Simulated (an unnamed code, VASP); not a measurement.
## One calculation of InGaSeS4, two programs

```xyz
14
Lattice="-3.7101 4.1308 5.1043 3.7101 -4.1308 5.1043 3.7101 4.1308 -5.1043" Properties=species:S:1:pos:R:3 pbc="T T T"
In    0.0000    0.0000    0.0000
In    0.0000    4.1308    0.0000
Ga    0.0000    2.0654    6.5170
Ga    3.7101    2.0654   -1.4126
Se    1.8550    2.0654    2.5522
Se   -1.8550    2.0654    2.5522
S     3.7101   -0.0038    2.4625
S     0.0000    0.0038    7.5668
S     1.9331    2.0654    5.0722
S     1.7770    6.1962   -0.0321
S     0.0000    4.1346    2.6419
S     3.7101    4.1270   -2.4625
S     1.7770    2.0654    0.0321
S     1.9331   -2.0654    5.1364
```

Alike in both runs: task single point; functional PBE; k mesh 4 × 4 × 4; occupations gaussian, width 0.1 eV; no spin polarisation.

```csv
,VASP,unnamed code
version,VASP 6.6.1,unnamed code
potentials or method,"VASP PAW PBE potentials, release 64 (In_d, Ga_d, Se, S)","scalar-relativistic, plane waves, PAW"
plane-wave cutoff (eV),500,420
valence electrons in the cell,112,132
```

|  | VASP | unnamed code | unnamed code less VASP |
| --- | --- | --- | --- |
| gap on the k mesh at the Fermi level (eV) | none | none | - |
| pressure (GPa) | 0.1 | 0.2 | +0.03 |
| traceless stress, the component that is largest in VASP (GPa) | -1.38 | -1.33 | +0.050 |
| rms of the force components (eV/Å) | 0.063 | 0.059 | -0.0039 |

Atom by atom the forces differ by 0.004 eV/Å (rms over components). A gap of «none» marks a metal or a gap that the smearing closes. The functional is the same, so the differences come from potentials, cutoffs and numerics. VASP's potentials hold 112 valence electrons a cell and the unnamed code's 132, so a difference there can come from the potentials and not from the codes.

Run times:

- unnamed code: 37 s of wall time on 1 thread of an Arm Neoverse V1, started by `dft run input.yaml --threads 1 --pin off --max-ram 2560MiB --backend cpu --events-out ev --progress --plain --runs-dir out`.

Each time is that of a single run on a shared host, so it is rough. A run may also have computed things that aren't shown. The unnamed code was a development build. These times show the scale of the cost.
